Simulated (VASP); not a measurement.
**S: single point with PBEsol**

The system is S.

```
CELL_PARAMETERS angstrom
1.68799 0.97456 0.89362
-1.68799 0.97456 0.89362
0.00000 -1.94913 0.89362
ATOMIC_POSITIONS crystal
S 0.00000 0.00000 0.00000
```

| Property | Result |
| --- | --- |
| Program | VASP 6.6.1 |
| Task | single point |
| Functional | PBEsol |
| Potentials or basis | VASP PAW PBE potentials, release 64 (S) |
| Cutoff | 500 eV |
| k mesh | 12 × 12 × 12 |
| Occupations | gaussian, width 0.1 eV |
| Spin | no spin polarisation |

```
Pressure               : 149.8 GPa
Band gap on the k mesh : zero (bands 3 and 4 overlap by 13.85 eV)
```

Stress tensor (GPa, compression positive):
```
150.34   0.00   0.00
  0.00 150.34   0.00
  0.00   0.00 148.70
```

Levels at points of the mesh, in eV from the Fermi level:
```csv
k point,band 1,band 2,band 3,band 4,band 5,band 6,band 7
"(0.00, 0.00, 0.00)",-25.35,4.08,7.23,7.23,8.18,8.18,15.72
"(0.50, 0.00, 0.00)",-17.81,-15.09,3.61,6.20,6.50,11.17,23.84
"(0.50, 0.50, 0.00)",-13.51,-13.39,-4.66,0.92,7.34,11.69,19.51
"(0.50, 0.50, 0.50)",-7.82,-7.82,-5.36,-3.90,-0.56,-0.56,17.28
```

Wall time 6 s on 1 thread of Intel(R) Xeon(R) Processor (Emerald Rapids), on a shared host, peak memory 0.12 GiB.

Caveat: the cell stands under pressure; the PAW data sets were made with another functional, which shifts forces and pressure a little.
